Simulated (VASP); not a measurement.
# Ti6GeN8 (a cell with a defect) in VASP: single point with LDA

Aim: the single point of Ti6GeN8 (a cell with a defect) with LDA.

All numbers are computed with VASP 6.6.1; they aren't measurements. Logs are shortened: lines on timing, memory, paths and dates and some standing lists are left out, and cuts for length are marked.

## 1. The cell of the first run

The cell holds a defect, 15 atoms: a = 6.006 Å, b = 6.006 Å, c = 6.006 Å, α = 60.00°, β = 60.00°, γ = 60.00°.

## 2. Single point, LDA

Contents of INCAR:

```
SYSTEM = Ti6GeN8
  PREC = Accurate
  ENCUT = 520
  EDIFF = 1E-6
  ISMEAR = 1
  SIGMA = 0.1
  LREAL = .FALSE.
  LASPH = .TRUE.
  NELM = 120
  ALGO = Normal
  ISIF = 2
  LWAVE = .FALSE.
  LCHARG = .TRUE.
  LELF = .TRUE.
  LVHAR = .TRUE.
  NBANDS = 76
  GGA_COMPAT = .FALSE.
```

Contents of KPOINTS:

```
Automatic mesh
0
G
  4 4 4
  0 0 0
```

Contents of POSCAR:

```
Ti6GeN8
1.0
    0.0000000000      4.2465873500      4.2465873500
    4.2465873500      0.0000000000      4.2465873500
    4.2465873500      4.2465873500      0.0000000000
Ti N Ge
6 8 1
Direct
   -0.0061311200      0.0063662400     -0.0000443800
   -0.0060146800      0.5063482700     -0.0000730900
   -0.0062154600      0.5063362100      0.5000683800
    0.4938919700      0.0063749900     -0.0002392700
    0.4938575300      0.0063153000      0.4997442100
    0.4938959600      0.5063421000     -0.0001173900
    0.2499903000      0.2624366800      0.2437387300
    0.2443272900      0.2568162900      0.7494453100
    0.2557625600      0.7445722900      0.2437009900
    0.2556235200      0.7444644000      0.7561247900
    0.7319915000      0.2681109500      0.2437798300
    0.7321008600      0.2682329000      0.7559996900
    0.7434445100      0.7559256200      0.2503277300
    0.7377790300      0.7502493800      0.7559433700
   -0.5060990300      0.5063083000      0.4997666800
```

Potentials or basis: VASP PAW LDA potentials, release 64 (Ti_sv, N, Ge_d).

Run with:

```sh
> cat potpaw_LDA.64/Ti_sv/POTCAR potpaw_LDA.64/N/POTCAR potpaw_LDA.64/Ge_d/POTCAR > POTCAR
> mpirun -np 1 vasp_std > vasp.out
```

OUTCAR:

```text
SYSTEM = Ti6GeN8
   PREC = Accurate
   ENCUT = 520
   EDIFF = 1E-6
   ISMEAR = 1
   LREAL = .FALSE.
   LASPH = .TRUE.
   NELM = 120
   ISIF = 2

 ion  position               nearest neighbor table
   1  0.994  0.006  1.000-  13 2.13   8 2.13  11 2.15   9 2.15  12 2.15  10 2.15
   2  0.994  0.506  1.000-   7 2.12  13 2.12   8 2.12  10 2.12  14 2.12  11 2.13
   3  0.994  0.506  0.500-   8 2.12  14 2.12  13 2.12  12 2.12   7 2.12   9 2.13
   4  0.494  0.006  1.000-   8 2.12  14 2.12  13 2.12   7 2.12   9 2.12  12 2.13
   5  0.494  0.006  0.500-  13 2.12   7 2.12   8 2.12  14 2.12  11 2.12  10 2.13
   6  0.494  0.506  1.000-  12 2.05  11 2.05  10 2.05   9 2.05  14 2.07   7 2.07
   7  0.250  0.262  0.244-   6 2.07   2 2.12   5 2.12   4 2.12   3 2.12
   8  0.244  0.257  0.749-  15 2.12   4 2.12   3 2.12   2 2.12   5 2.12   1 2.13
   9  0.256  0.745  0.244-   6 2.05  15 2.10   4 2.12   3 2.13   1 2.15
  10  0.256  0.744  0.756-   6 2.05  15 2.10   2 2.12   5 2.13   1 2.15
  11  0.732  0.268  0.244-   6 2.05  15 2.10   5 2.12   2 2.13   1 2.15
  12  0.732  0.268  0.756-   6 2.05  15 2.10   3 2.12   4 2.13   1 2.15
  13  0.743  0.756  0.250-  15 2.12   5 2.12   2 2.12   3 2.12   4 2.12   1 2.13
  14  0.738  0.750  0.756-   6 2.07   3 2.12   4 2.12   5 2.12   2 2.12
  15  0.494  0.506  0.500-  11 2.10   9 2.10  12 2.10  10 2.10   8 2.12  13 2.12

  LATTYP: Found a face centered cubic cell.
 ALAT       =     8.4931747000

  Lattice vectors:

 A1 = (   0.0000000000,   4.2465873500,   4.2465873500)
 A2 = (   4.2465873500,   0.0000000000,   4.2465873500)
 A3 = (   4.2465873500,   4.2465873500,   0.0000000000)

Analysis of symmetry for initial positions (statically):
=====================================================================
 Subroutine PRICEL returns:
 Original cell was already a primitive cell.

 Routine SETGRP: Setting up the symmetry group for a
 face centered cubic supercell.

 Subroutine GETGRP returns: Found  1 space group operations
 (whereof  1 operations were pure point group operations)
 out of a pool of 48 trial point group operations.

The static configuration has the point symmetry C_1 .

Analysis of symmetry for dynamics (positions and initial velocities):
=====================================================================
 Subroutine PRICEL returns:
 Original cell was already a primitive cell.

 Routine SETGRP: Setting up the symmetry group for a
 face centered cubic supercell.

 Subroutine GETGRP returns: Found  1 space group operations
 (whereof  1 operations were pure point group operations)
 out of a pool of 48 trial point group operations.

The dynamic configuration has the point symmetry C_1 .

 Subroutine INISYM returns: Found  1 space group operations
 (whereof  1 operations are pure point group operations),
 and found     1 'primitive' translations

----------------------------------------------------------------------------------------

                                     Primitive cell

  volume of cell :     153.1617

  direct lattice vectors                    reciprocal lattice vectors
     0.000000000  4.246587350  4.246587350    -0.117741603  0.117741603  0.117741603
     4.246587350  0.000000000  4.246587350     0.117741603 -0.117741603  0.117741603
     4.246587350  4.246587350  0.000000000     0.117741603  0.117741603 -0.117741603

  length of vectors
     6.005581424  6.005581424  6.005581424     0.203934438  0.203934438  0.203934438

  position of ions in fractional coordinates (direct lattice)
     0.993868880  0.006366240  0.999955620
     0.993985320  0.506348270  0.999926910
     0.993784540  0.506336210  0.500068380
     0.493891970  0.006374990  0.999760730
     0.493857530  0.006315300  0.499744210
     0.493895960  0.506342100  0.999882610
     0.249990300  0.262436680  0.243738730
     0.244327290  0.256816290  0.749445310
     0.255762560  0.744572290  0.243700990
     0.255623520  0.744464400  0.756124790
     0.731991500  0.268110950  0.243779830
     0.732100860  0.268232900  0.755999690
     0.743444510  0.755925620  0.250327730
     0.737779030  0.750249380  0.755943370
     0.493900970  0.506308300  0.499766680

  ion indices of the primitive-cell ions
   primitive index   ion index
                 1           1
                 2           2
                 3           3
                 4           4
                 5           5
                 6           6
                 7           7
                 8           8
                 9           9
                10          10
                11          11
                12          12
                13          13
                14          14
                15          15

----------------------------------------------------------------------------------------

 KPOINTS: Automatic mesh

Automatic generation of k-mesh.
 Grid dimensions read from file:
 generate k-points for:    4    4    4

 Generating k-lattice:

  Cartesian coordinates                     Fractional coordinates (reciprocal lattice)
    -0.029435401  0.029435401  0.029435401     0.250000000  0.000000000  0.000000000
     0.029435401 -0.029435401  0.029435401     0.000000000  0.250000000  0.000000000
     0.029435401  0.029435401 -0.029435401     0.000000000  0.000000000  0.250000000

  Length of vectors
     0.050983609  0.050983609  0.050983609

  Shift w.r.t. Gamma in fractional coordinates (k-lattice)
     0.000000000  0.000000000  0.000000000

 Subroutine IBZKPT returns following result:
 ===========================================

 Found     36 irreducible k-points:

 Following reciprocal coordinates:
            Coordinates               Weight
  0.000000  0.000000  0.000000      1.000000
  0.250000  0.000000  0.000000      2.000000
  0.000000  0.250000  0.000000      2.000000
  0.000000  0.000000  0.250000      2.000000
  0.250000  0.250000  0.250000      2.000000
  0.500000  0.000000  0.000000      1.000000
[... 16 lines left out ...]
  0.250000  0.500000  0.500000      2.000000
  0.500000  0.000000  0.250000      2.000000
 [... further k-points ...]
   k-points           NKPTS =     36   k-points in BZ     NKDIM =     36   number of bands    NBANDS=     76
   number of dos      NEDOS =    301   number of ions     NIONS =     15
   total plane-waves  NPLWV = 110592
   dimension x,y,z NGX =    48 NGY =   48 NGZ =   48
   dimension x,y,z NGXF=    96 NGYF=   96 NGZF=   96
   ions per type =               6   8   1
   NGX,Y,Z   is equivalent  to a cutoff of  13.29, 13.29, 13.29 a.u.
   NGXF,Y,Z  is equivalent  to a cutoff of  26.57, 26.57, 26.57 a.u.
 SYSTEM =  Ti6GeN8
   PREC   = accura    normal or accurate (medium, high low for compatibility)
   ISTART =      0    job   : 0-new  1-cont  2-samecut
   ICHARG =      2    charge: 1-file 2-atom 10-const
   ISPIN  =      1    spin polarized calculation?
   LNONCOLLINEAR =      F non collinear calculations
   LSORBIT =      F    spin-orbit coupling
   LASPH  =      T    aspherical Exc in radial PAW
   ENCUT  =  520.0 eV  38.22 Ry    6.18 a.u.  11.17 11.17 11.17*2*pi/ulx,y,z
   NELM   =    120;   NELMIN=  2; NELMDL= -5     # of ELM steps
   EDIFF  = 0.1E-05   stopping-criterion for ELM
   LREAL  =      F    real-space projection
   EDIFFG = 0.1E-04   stopping-criterion for IOM
   NSW    =      0    number of steps for IOM
   IBRION =     -1    ionic relax: 0-MD 1-quasi-New 2-CG
   NFREE  =      0    steps in history (QN), initial steepest desc. (CG)
   ISIF   =      2    stress and relaxation
   ISYM   =      2    0-nonsym 1-usesym 2-fastsym
   POTIM  = 0.5000    time-step for ionic-motion
   TEBEG  =    0.0;   TEEND  =   0.0 temperature during run
   PSTRESS=    0.0 pullay stress
   NELECT =     126.0000    total number of electrons
   NUPDOWN=      -1.0000    fix difference up-down
   EMIN   =  10.00;   EMAX   =-10.00  energy-range for DOS
   EFERMI =   0.00;   METHOD = LEGACY
   ISMEAR =     1;   SIGMA  =   0.10  broadening in eV -4-tet -1-fermi 0-gaus
   EFERMI_NEDOS =   21; number of points for ismear=-14 and -15
   IALGO  =     38    algorithm
   IMIX   =      4    mixing-type and parameters
     AMIX     =   0.40;   BMIX     =  1.00
     AMIX_MAG =   1.60;   BMIX_MAG =  1.00
  volume/ion in A,a.u.               =      10.21        68.91
  Fermi-wavevector in a.u.,A,eV,Ry     =   1.533963  2.898770 32.015097  2.353043
  Thomas-Fermi vector in A             =   2.640957
   LORBIT       =      0    0 simple, 1 ext, 2 COOP (PROOUT), +10 PAW based schemes
   GGA     = CA    functional components
   LHFCALC =     F    Hartree Fock is set to
   AEXX    =    0.0000 exact exchange contribution
   IVDW    =     0    specifies the selected vdW correction
   LEPSILON=     F    determine dielectric tensor
   LRPA    =     F    only Hartree local field effects (RPA)
 non-spin polarized calculation
 Methfessel and Paxton  Order N= 1 SIGMA  =   0.10
  energy-cutoff  :      520.00
  volume of cell :      153.16
 maximum number of plane-waves:      4156
 NGX is ok and might be reduce to    48
   NGX = 23   NGY = 23   NGZ = 23

 number of electron     126.0000005 magnetization

 Free energy of the ion-electron system (eV)
  ---------------------------------------------------
  ext. energy  EPLUGINS =         0.00000000
  ---------------------------------------------------
  free energy    TOTEN  =      -150.44747685 eV

  energy without entropy =     -150.43994770  energy(sigma->0) =     -150.44496713

 E-fermi :   9.0901     XC(G=0): -12.7939

 val. band max:        9.0872077154   @ k =   0.2500   0.2500  -0.2500
 cond. band min:       9.0980999584   @ k =   0.5000   0.5000   0.5000
 fundamental gap:      0.0108922430
 Fermi energy:         9.0900567907

 k-point     1 :       0.0000    0.0000    0.0000
  band No.  band energies     occupation
      1     -47.9648      2.00000
      2     -47.8916      2.00000
      3     -47.8779      2.00000
      4     -47.8775      2.00000
      5     -47.8459      2.00000
      6     -47.4819      2.00000
[... 67 lines left out ...]
     74      11.1545      0.00000
     75      11.2544      0.00000

 k-point     2 :       0.2500    0.0000    0.0000
  band No.  band energies     occupation
      1     -47.9587      2.00000
      2     -47.8929      2.00000
      3     -47.8819      2.00000
      4     -47.8731      2.00000
      5     -47.8506      2.00000
      6     -47.4828      2.00000
[... 67 lines left out ...]
     74      11.2540      0.00000
     75      11.2927      0.00000

 k-point     3 :       0.0000    0.2500    0.0000
  band No.  band energies     occupation
      1     -47.9587      2.00000
      2     -47.8929      2.00000
      3     -47.8819      2.00000
      4     -47.8731      2.00000
      5     -47.8506      2.00000
      6     -47.4828      2.00000
[... 1627 lines left out ...]
     74      11.1132      0.00000
     75      11.2008      0.00000

 k-point    24 :       0.5000    0.0000    0.2500
  band No.  band energies     occupation
      1     -47.9506      2.00000
      2     -47.8905      2.00000
      3     -47.8834      2.00000
      4     -47.8667      2.00000
      5     -47.8655      2.00000
      6     -47.4837      2.00000
[... 67 lines left out ...]
     74      11.1328      0.00000
     75      11.2513      0.00000

 [... further k-points ...]

 [bands above 75 left out]

------------------------ aborting loop because EDIFF is reached ----------------------------------------

  FORCE on cell =-STRESS in cart. coord.  units (eV):
  Direction    XX          YY          ZZ          XY          YZ          ZX
  --------------------------------------------------------------------------------------
  -------------------------------------------------------------------------------------
  Total      -15.0665838    -15.0628916    -11.9283268      1.8208869     -0.0000838     -0.0003338
  in kB     -157.6068875   -157.5682649   -124.7785486     19.0477360     -0.0008770     -0.0034923
  external PRESSURE =    -146.6512337 kB  Pullay stress =       0.0000000 kB

 VOLUME and BASIS-vectors are now :
 -----------------------------------------------------------------------------
  energy-cutoff  :      520.00
  volume of cell :      153.16
      direct lattice vectors                 reciprocal lattice vectors
     0.000000000  4.246587350  4.246587350    -0.117741603  0.117741603  0.117741603
     4.246587350  0.000000000  4.246587350     0.117741603 -0.117741603  0.117741603
     4.246587350  4.246587350  0.000000000     0.117741603  0.117741603 -0.117741603

 POSITION                                       TOTAL-FORCE (eV/Angst)
 -----------------------------------------------------------------------------------
      4.27343      8.46695      4.24759        -0.002122      0.000024     -0.000507
      6.39653      8.46732      6.37130         0.003706     -0.000678      0.001645
      4.27379      6.34378      6.37039        -0.001037     -0.000134      0.000584
      4.27264      6.34293      2.12443        -0.001388      0.000849      0.000640
      2.14903      4.21942      2.12403         0.003496      0.000886     -0.001257
      6.39631      6.34346      4.24760         0.000671     -0.002793     -0.000096
      2.14952      2.09666      2.17607         0.001417      0.000943      0.239818
      4.27318      4.22014      2.12815        -0.002583     -0.001360     -0.056844
      4.19679      2.12102      4.24801        -0.251672     -0.048253     -0.000248
      6.37238      4.29648      4.24696         0.047013      0.249961      0.001313
      2.17379      4.14370      4.24702        -0.047740     -0.249334      0.000517
      4.34949      6.31935      4.24800         0.248820      0.048474      0.000258
      4.27314      4.22014      6.36721        -0.002005     -0.001010      0.054727
      6.39618      6.34322      6.31904         0.000255      0.001022     -0.240761
      4.27239      4.21970      4.24748         0.003169      0.001403      0.000212
 -----------------------------------------------------------------------------------
    total drift:                                0.000605     -0.000541     -0.000004

  FREE ENERGIE OF THE ION-ELECTRON SYSTEM (eV)
  ---------------------------------------------------
  free  energy   TOTEN  =      -150.4474768493 eV

  energy  without entropy=     -150.4399476962  energy(sigma->0) =     -150.44496713
```

It took 13 min on 1 thread of Oxide Virtual Turin-like, shared host; peak memory 0.44 GiB.

What came out:

* Free energy: -150.4475 eV
* Pressure: -14.7 GPa
* Largest force: 0.256 eV/Å
* Band gap on the k mesh: zero (bands 63 and 64 overlap by 1.16 eV)

Forces on the atoms (eV/Å):
```
Ti  -0.002  0.000 -0.001
Ti   0.004 -0.001  0.002
Ti  -0.001  0.000  0.001
Ti  -0.001  0.001  0.001
Ti   0.003  0.001 -0.001
Ti   0.001 -0.003  0.000
N    0.001  0.001  0.240
N   -0.003 -0.001 -0.057
N   -0.252 -0.048  0.000
N    0.047  0.250  0.001
N   -0.048 -0.249  0.001
N    0.249  0.048  0.000
N   -0.002 -0.001  0.055
N    0.000  0.001 -0.241
Ge   0.003  0.001  0.000
```
